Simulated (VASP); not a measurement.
# TiCo2 (P6/mmm) in VASP: a series of runs

The runs below take TiCo2 through single point, with PBE.

Program: VASP 6.6.1. These are calculated values, not measurements. Logs are shortened: lines on timing, memory, paths and dates and some standing lists are left out, and cuts for length are marked.

### 1 The cell of the first run

The structure is hexagonal, space group P6/mmm (No. 191). The conventional cell has a = 3.935 Å, b = 3.935 Å, c = 2.802 Å, α = 90.00°, β = 90.00°, γ = 120.00°. Within 3.5 Å of Ti (site symmetry 6/mmm) lie 12 Co at 2.67 Å and 2 Ti at 2.80 Å. Co (site symmetry -6m2) has 5 Co at 2.27 to 2.80 Å and 6 Ti at 2.67 Å within 3.0 Å.

### 2 Single point, PBE

Input file INCAR:

```
SYSTEM = TiCo2
ALGO     = Fast           ! electronic algorithm
EDIFF    = 1E-6           ! SCF threshold, eV
ENCUT    = 520            ! plane-wave cutoff, eV
GGA      = PE             ! functional
ISIF     = 2              ! what is computed and relaxed
ISMEAR   = 0              ! smearing method
LASPH    = .True.         ! aspherical terms in the spheres
LCHARG   = .False.        ! write CHGCAR
LREAL    = .False.        ! projectors in reciprocal space
LWAVE    = .False.        ! write WAVECAR
NBANDS   = 22             ! bands
NELM     = 80             ! most SCF steps
PREC     = Accurate       ! precision mode
SIGMA    = 0.1            ! smearing width, eV
```

Input file KPOINTS:

```
k-points
0
Gamma
  12 12 16
  0 0 0
```

Input file POSCAR:

```
TiCo2
1.0
    3.9349253187      0.0000000000      0.0000000000
   -1.9674626593      3.4077452880      0.0000000000
    0.0000000000      0.0000000000      2.8015197662
Ti Co
1 2
Direct
    0.0000000000      0.0000000000      0.0000000000
    0.3333333333      0.6666666667      0.5000000000
    0.6666666667      0.3333333333      0.5000000000
```

Potentials or basis: VASP PAW PBE potentials, release 64 (Ti_sv, Co).

Command:

```console
$ cat potpaw_PBE.64/Ti_sv/POTCAR potpaw_PBE.64/Co/POTCAR > POTCAR
$ mpirun -np 1 vasp_std > vasp.out
```

OUTCAR:

```text
SYSTEM = TiCo2
   EDIFF = 1E-6
   ENCUT = 520
   GGA = PE
   ISIF = 2
   ISMEAR = 0
   LASPH = .True.
   LREAL = .False.
   NELM = 80
   PREC = Accurate

 ion  position               nearest neighbor table
   1  0.000  0.000  0.000-   2 2.67   3 2.67   2 2.67   3 2.67   2 2.67   2 2.67   3 2.67   3 2.67
                             3 2.67   3 2.67   2 2.67   2 2.67
   2  0.333  0.667  0.500-   3 2.27   3 2.27   3 2.27   1 2.67   1 2.67   1 2.67   1 2.67   1 2.67
                             1 2.67
   3  0.667  0.333  0.500-   2 2.27   2 2.27   2 2.27   1 2.67   1 2.67   1 2.67   1 2.67   1 2.67
                             1 2.67

  LATTYP: Found a hexagonal cell.
 ALAT       =     3.9349253187
 C/A-ratio  =     0.7119626268

  Lattice vectors:

 A1 = (   3.9349253187,   0.0000000000,   0.0000000000)
 A2 = (  -1.9674626593,   3.4077452880,   0.0000000000)
 A3 = (   0.0000000000,   0.0000000000,   2.8015197662)

Analysis of symmetry for initial positions (statically):
=====================================================================
 Subroutine PRICEL returns:
 Original cell was already a primitive cell.

 Routine SETGRP: Setting up the symmetry group for a
 hexagonal supercell.

 Subroutine GETGRP returns: Found 24 space group operations
 (whereof 24 operations were pure point group operations)
 out of a pool of 24 trial point group operations.

The static configuration has the point symmetry D_6h.

Analysis of symmetry for dynamics (positions and initial velocities):
=====================================================================
 Subroutine PRICEL returns:
 Original cell was already a primitive cell.

 Routine SETGRP: Setting up the symmetry group for a
 hexagonal supercell.

 Subroutine GETGRP returns: Found 24 space group operations
 (whereof 24 operations were pure point group operations)
 out of a pool of 24 trial point group operations.

The dynamic configuration has the point symmetry D_6h.

 Subroutine INISYM returns: Found 24 space group operations
 (whereof 24 operations are pure point group operations),
 and found     1 'primitive' translations

----------------------------------------------------------------------------------------

                                     Primitive cell

  volume of cell :      37.5662

[... 82 lines left out ...]
   ISTART =      0    job   : 0-new  1-cont  2-samecut
   ICHARG =      2    charge: 1-file 2-atom 10-const
   ISPIN  =      1    spin polarized calculation?
   LNONCOLLINEAR =      F non collinear calculations
   LSORBIT =      F    spin-orbit coupling
   LASPH  =      T    aspherical Exc in radial PAW
   ENCUT  =  520.0 eV  38.22 Ry    6.18 a.u.   7.32  7.32  5.21*2*pi/ulx,y,z
   NELM   =     80;   NELMIN=  2; NELMDL= -5     # of ELM steps
   EDIFF  = 0.1E-05   stopping-criterion for ELM
   LREAL  =      F    real-space projection
   EDIFFG = 0.1E-04   stopping-criterion for IOM
   NSW    =      0    number of steps for IOM
   IBRION =     -1    ionic relax: 0-MD 1-quasi-New 2-CG
   NFREE  =      0    steps in history (QN), initial steepest desc. (CG)
   ISIF   =      2    stress and relaxation
   ISYM   =      2    0-nonsym 1-usesym 2-fastsym
   POTIM  = 0.5000    time-step for ionic-motion
   TEBEG  =    0.0;   TEEND  =   0.0 temperature during run
   PSTRESS=    0.0 pullay stress
   NELECT =      30.0000    total number of electrons
   NUPDOWN=      -1.0000    fix difference up-down
   EMIN   =  10.00;   EMAX   =-10.00  energy-range for DOS
   EFERMI =   0.00;   METHOD = LEGACY
   ISMEAR =     0;   SIGMA  =   0.10  broadening in eV -4-tet -1-fermi 0-gaus
   EFERMI_NEDOS =   21; number of points for ismear=-14 and -15
   IALGO  =     68    algorithm
   IMIX   =      4    mixing-type and parameters
     AMIX     =   0.40;   BMIX     =  1.00
     AMIX_MAG =   1.60;   BMIX_MAG =  1.00
  volume/ion in A,a.u.               =      12.52        84.50
  Fermi-wavevector in a.u.,A,eV,Ry     =   1.518854  2.870219 31.387535  2.306919
  Thomas-Fermi vector in A             =   2.627919
   LORBIT       =      0    0 simple, 1 ext, 2 COOP (PROOUT), +10 PAW based schemes
   GGA     = PE    functional components
   LHFCALC =     F    Hartree Fock is set to
   AEXX    =    0.0000 exact exchange contribution
   IVDW    =     0    specifies the selected vdW correction
   LEPSILON=     F    determine dielectric tensor
   LRPA    =     F    only Hartree local field effects (RPA)
 non-spin polarized calculation
 RMM-DIIS sequential band-by-band and
 Gauss-broadening in eV      SIGMA  =   0.10
  energy-cutoff  :      520.00
  volume of cell :       37.57
 maximum number of plane-waves:      1042
 NGX is ok and might be reduce to    30
   NGX = 15   NGY = 15   NGZ = 11

 number of electron      30.0000001 magnetization

 Free energy of the ion-electron system (eV)
  ---------------------------------------------------
  ext. energy  EPLUGINS =         0.00000000
  ---------------------------------------------------
  free energy    TOTEN  =       -22.13096595 eV

  energy without entropy =      -22.10799753  energy(sigma->0) =      -22.11948174

 E-fermi :   9.8372     XC(G=0): -12.7739

 val. band max:        9.8360478561   @ k =   0.3333   0.1667   0.0625
 cond. band min:       9.8401988356   @ k =   0.1667   0.1667   0.0625
 fundamental gap:      0.0041509796
 Fermi energy:         9.8371674176

 k-point     1 :       0.0000    0.0000    0.0000
  band No.  band energies     occupation
      1     -47.2039      2.00000
      2     -23.4194      2.00000
      3     -23.4194      2.00000
      4     -23.2245      2.00000
      5       1.9532      2.00000
      6       6.2907      2.00000
[... 589 lines left out ...]
     21      13.0099      0.00000
     22      13.8063      0.00000

 [... further k-points ...]
[... 5 lines left out ...]
  --------------------------------------------------------------------------------------
  -------------------------------------------------------------------------------------
  Total       -0.1909627     -0.1909627     -0.0632817     -0.0000000     -0.0000000      0.0000000
  in kB       -8.1444497     -8.1444497     -2.6989273     -0.0000000     -0.0000000      0.0000000
  external PRESSURE =      -6.3292756 kB  Pullay stress =       0.0000000 kB

 VOLUME and BASIS-vectors are now :
 -----------------------------------------------------------------------------
  energy-cutoff  :      520.00
  volume of cell :       37.57
      direct lattice vectors                 reciprocal lattice vectors
     3.934925319  0.000000000  0.000000000     0.254134429  0.146724581  0.000000000
    -1.967462659  3.407745288  0.000000000     0.000000000  0.293449162  0.000000000
     0.000000000  0.000000000  2.801519766     0.000000000  0.000000000  0.356949115

 POSITION                                       TOTAL-FORCE (eV/Angst)
 -----------------------------------------------------------------------------------
      0.00000      0.00000      0.00000        -0.000000      0.000000      0.000000
     -0.00000      2.27183      1.40076         0.000000     -0.000000      0.000000
      1.96746      1.13592      1.40076        -0.000000      0.000000      0.000000
 -----------------------------------------------------------------------------------
    total drift:                               -0.000000      0.000000      0.000000

  FREE ENERGIE OF THE ION-ELECTRON SYSTEM (eV)
  ---------------------------------------------------
  free  energy   TOTEN  =       -22.1309659526 eV

  energy  without entropy=      -22.1079975334  energy(sigma->0) =      -22.11948174
```

OSZICAR:

```text
N       E                     dE             d eps       ncg     rms          rms(c)
DAV:   1     0.233171324856E+03    0.23317E+03   -0.14262E+04  7572   0.179E+03
DAV:   2    -0.100284267696E+02   -0.24320E+03   -0.23375E+03  7662   0.391E+02
DAV:   3    -0.251457084065E+02   -0.15117E+02   -0.14510E+02 10662   0.112E+02
[... 16 lines left out ...]
RMM:  20    -0.221309602563E+02   -0.50449E-05   -0.53747E-05  8952   0.284E-02    0.857E-03
RMM:  21    -0.221309622522E+02   -0.19959E-05   -0.23560E-05  8408   0.230E-02    0.996E-03
RMM:  22    -0.221309645355E+02   -0.22833E-05   -0.20594E-05  8543   0.222E-02    0.164E-02
RMM:  23    -0.221309657756E+02   -0.12401E-05   -0.10935E-05  8131   0.203E-02    0.219E-02
RMM:  24    -0.221309659526E+02   -0.17702E-06   -0.94192E-06  7600   0.191E-02
   1 F= -.22130966E+02 E0= -.22119482E+02  d E =-.229684E-01
```

It took 5.1 min on 1 thread of Intel Xeon Platinum 8259CL at 2.50GHz (Skylake/Cascade Lake), shared host; peak memory 0.26 GiB.

What came out:

```yaml
Free_energy: -22.1310 eV
Pressure: -0.6 GPa
Band_gap_on_the_k_mesh: zero (band 15 reaches 10.24 eV, above the bottom of band 16 at 9.52 eV)
```

Stress tensor (GPa, compression positive):
```
-0.81  0.00  0.00
 0.00 -0.81  0.00
 0.00  0.00 -0.27
```

Spin polarisation is off, so any magnetic state and its effect on volume and gap are missing.

### 3 Single point, PBE

Input file INCAR:

```
ALGO = Fast
EDIFF = 1E-6
ENCUT = 520
GGA = PE
ISIF = 2
ISMEAR = 0
LASPH = T
LCHARG = T
LELF = T
LREAL = F
LVHAR = T
LWAVE = F
NBANDS = 22
NELM = 80
PREC = Accurate
SIGMA = 0.1
```

Input file KPOINTS:

```
k-points
0
Gamma
  12 12 16
```

POSCAR is that of step 2.

Potentials or basis: VASP PAW PBE potentials, release 64 (Ti_sv, Co).

Command:

```console
$ cat potpaw_PBE.64/Ti_sv/POTCAR potpaw_PBE.64/Co/POTCAR > POTCAR
$ mpirun -np 1 vasp_std > vasp.out
```

Run time: 5.3 min. Hardware: 1 thread of Intel Xeon Platinum 8259CL at 2.50GHz (Skylake/Cascade Lake), shared host; peak memory 0.26 GiB.

It converged, with:

```yaml
Free_energy: -22.1310 eV
Pressure: -0.6 GPa
Band_gap_on_the_k_mesh: zero (band 15 reaches 10.24 eV, above the bottom of band 16 at 9.52 eV)
```

Stress tensor (GPa, compression positive):
```
-0.81  0.00  0.00
 0.00 -0.81  0.00
 0.00  0.00 -0.27
```

Levels at points of the mesh, in eV from the Fermi level:
```
           k point  band 11  band 12  band 13  band 14  band 15  band 16  band 17  band 18  band 19  band 20
(0.00, 0.00, 0.00)    -1.46    -1.41    -1.41    -0.63    -0.63    -0.11    -0.11     0.17     2.59     2.59
(0.50, 0.00, 0.00)    -1.93    -1.29    -1.05    -0.75    -0.08     0.30     0.33     1.51     1.99     2.08
(0.00, 0.00, 0.50)    -1.84    -1.84    -0.85    -0.85     0.40     1.02     1.93     1.93     2.47     2.47
(0.50, 0.00, 0.50)    -1.02    -1.00    -0.71    -0.35    -0.16     0.24     0.37     1.51     1.80     2.29
```

Spin polarisation is off, so any magnetic state and its effect on volume and gap are missing.

### 4 Single point, PBE, collinear spin, antiferromagnetic start

This run uses another cell than the first one, of 12.46 Å³/atom, 0.995 times its volume.

Input file INCAR:

```
SYSTEM = TiCo2
PREC = Accurate
ENCUT = 520
EDIFF = 1E-6
ISMEAR = 0
SIGMA = 0.1
LREAL = .FALSE.
LASPH = .TRUE.
NELM = 150
ALGO = Normal
ISIF = 2
LWAVE = .FALSE.
LCHARG = .FALSE.
ISPIN = 2
MAGMOM = 0 3 -3
LORBIT = 11
LMAXMIX = 4
GGA = PE
NBANDS = 26
```

Input file KPOINTS:

```
regular mesh
0
G
  6 6 6
  0 0 0
```

Input file POSCAR:

```
TiCo2
1.0
    3.9549730174     -0.0000000033      0.0000000000
   -1.9774865058      3.4251071060      0.0000000000
    0.0000000000      0.0000000000      2.7595582612
Ti Co
1 2
Direct
    0.0000000000      0.0000000000      0.2803825516
    0.3333333333      0.6666666667      0.7803503153
    0.6666666667      0.3333333333      0.7803515331
```

Potentials or basis: VASP PAW PBE potentials, release 64 (Ti_sv, Co).

Command:

```console
$ cat potpaw_PBE.64/Ti_sv/POTCAR potpaw_PBE.64/Co/POTCAR > POTCAR
$ mpirun -np 1 vasp_std > vasp.out
```

OUTCAR:

```text
SYSTEM = TiCo2
   PREC = Accurate
   ENCUT = 520
   EDIFF = 1E-6
   ISMEAR = 0
   LREAL = .FALSE.
   LASPH = .TRUE.
   NELM = 150
   ISIF = 2
   ISPIN = 2
   LORBIT = 11
   GGA = PE

 ion  position               nearest neighbor table
   1  0.000  0.000  0.280-   2 2.67   2 2.67   2 2.67   3 2.67   3 2.67   3 2.67   3 2.67   3 2.67
                             3 2.67   2 2.67   2 2.67   2 2.67
   2  0.333  0.667  0.780-   3 2.28   3 2.28   3 2.28   1 2.67   1 2.67   1 2.67   1 2.67   1 2.67
                             1 2.67
   3  0.667  0.333  0.780-   2 2.28   2 2.28   2 2.28   1 2.67   1 2.67   1 2.67   1 2.67   1 2.67
                             1 2.67

  LATTYP: Found a hexagonal cell.
 ALAT       =     3.9549730174
 C/A-ratio  =     0.6977438908

  Lattice vectors:

 A1 = (   3.9549730174,  -0.0000000033,   0.0000000000)
 A2 = (  -1.9774865058,   3.4251071060,   0.0000000000)
 A3 = (   0.0000000000,   0.0000000000,   2.7595582612)

Analysis of symmetry for initial positions (statically):
=====================================================================
[... 905 lines left out ...]
      4     -23.1107      1.00000
      5       1.9947      1.00000
      6       6.3760      1.00000
[... 685 lines left out ...]
     25      20.8980      0.00000
     26      21.3295      0.00000

 [... further k-points ...]
[... 5 lines left out ...]
  --------------------------------------------------------------------------------------
  -------------------------------------------------------------------------------------
  Total       -0.1670400     -0.1670400     -0.0794584     -0.0000000     -0.0000000      0.0000000
  in kB       -7.1593526     -7.1593526     -3.4055969     -0.0000000     -0.0000000      0.0000000
  external PRESSURE =      -5.9081007 kB  Pullay stress =       0.0000000 kB

 VOLUME and BASIS-vectors are now :
 -----------------------------------------------------------------------------
  energy-cutoff  :      520.00
  volume of cell :       37.38
      direct lattice vectors                 reciprocal lattice vectors
     3.954973017 -0.000000003  0.000000000     0.252846226  0.145980836  0.000000000
    -1.977486506  3.425107106  0.000000000     0.000000000  0.291961673  0.000000000
     0.000000000  0.000000000  2.759558261     0.000000000  0.000000000  0.362376839

 POSITION                                       TOTAL-FORCE (eV/Angst)
 -----------------------------------------------------------------------------------
      0.00000      0.00000      0.77373        -0.000000      0.000000     -0.000396
      0.00000      2.28340      2.15342         0.000000     -0.000000      0.000198
      1.97749      1.14170      2.15343        -0.000000      0.000000      0.000198
 -----------------------------------------------------------------------------------
    total drift:                               -0.000000     -0.000000      0.000065

  FREE ENERGIE OF THE ION-ELECTRON SYSTEM (eV)
  ---------------------------------------------------
  free  energy   TOTEN  =       -22.1446878723 eV

  energy  without entropy=      -22.1228971719  energy(sigma->0) =      -22.13379252

 total charge

# of ion       s       p       d       tot
------------------------------------------
    1        2.239   6.167   1.872  10.278
    2        0.535   0.481   7.354   8.370
    3        0.535   0.481   7.354   8.370
--------------------------------------------------
tot          3.309   7.128  16.581  27.018

 magnetization (x)

# of ion       s       p       d       tot
------------------------------------------
    1        0.000   0.000   0.000   0.000
    2        0.000  -0.000  -0.000  -0.000
    3       -0.000   0.000   0.000   0.000
--------------------------------------------------
tot          0.000   0.000   0.000   0.000
```

Wall time 81 s (1 thread of Intel Xeon Platinum 8259CL at 2.50GHz (Skylake/Cascade Lake), shared host); peak memory 0.19 GiB.

What came out:

```
Free energy                                           : -22.1447 eV
Pressure                                              : -0.6 GPa
Band gap on the k mesh                                : zero (filled and empty bands overlap)
Net moment                                            : 0.00 μB per cell
Valence electrons inside the program's atomic spheres : Ti 10.28; Co 8.37
```

Levels at points of the mesh, in eV from the Fermi level:
Spin up:
```tsv
k point	band 11	band 12	band 13	band 14	band 15	band 16	band 17	band 18	band 19	band 20
(0.00, 0.00, 0.00)	-1.50	-1.31	-1.31	-0.55	-0.55	-0.12	-0.12	0.09	2.68	2.68
(0.50, 0.00, 0.00)	-1.80	-1.19	-1.07	-0.66	-0.04	0.21	0.33	1.43	2.02	2.20
(0.00, 0.00, 0.50)	-1.78	-1.78	-0.85	-0.85	0.48	1.24	1.92	1.92	2.54	2.54
(0.50, 0.00, 0.50)	-1.01	-0.95	-0.71	-0.34	-0.15	0.29	0.49	1.68	1.86	2.34
```
Spin down:
```tsv
k point	band 12	band 13	band 14	band 15	band 16	band 17	band 18	band 19
(0.00, 0.00, 0.00)	-1.31	-1.31	-0.55	-0.55	-0.12	-0.12	0.09	2.68
(0.50, 0.00, 0.00)	-1.19	-1.07	-0.66	-0.04	0.21	0.33	1.43	2.02
(0.00, 0.00, 0.50)	-1.78	-0.85	-0.85	0.48	1.24	1.92	1.92	2.54
(0.50, 0.00, 0.50)	-0.95	-0.71	-0.34	-0.15	0.29	0.49	1.68	1.86
```

Caveat: the k points lie up to 0.38 Å⁻¹ apart; the starting moments collapsed, and a magnetic state may lie lower.
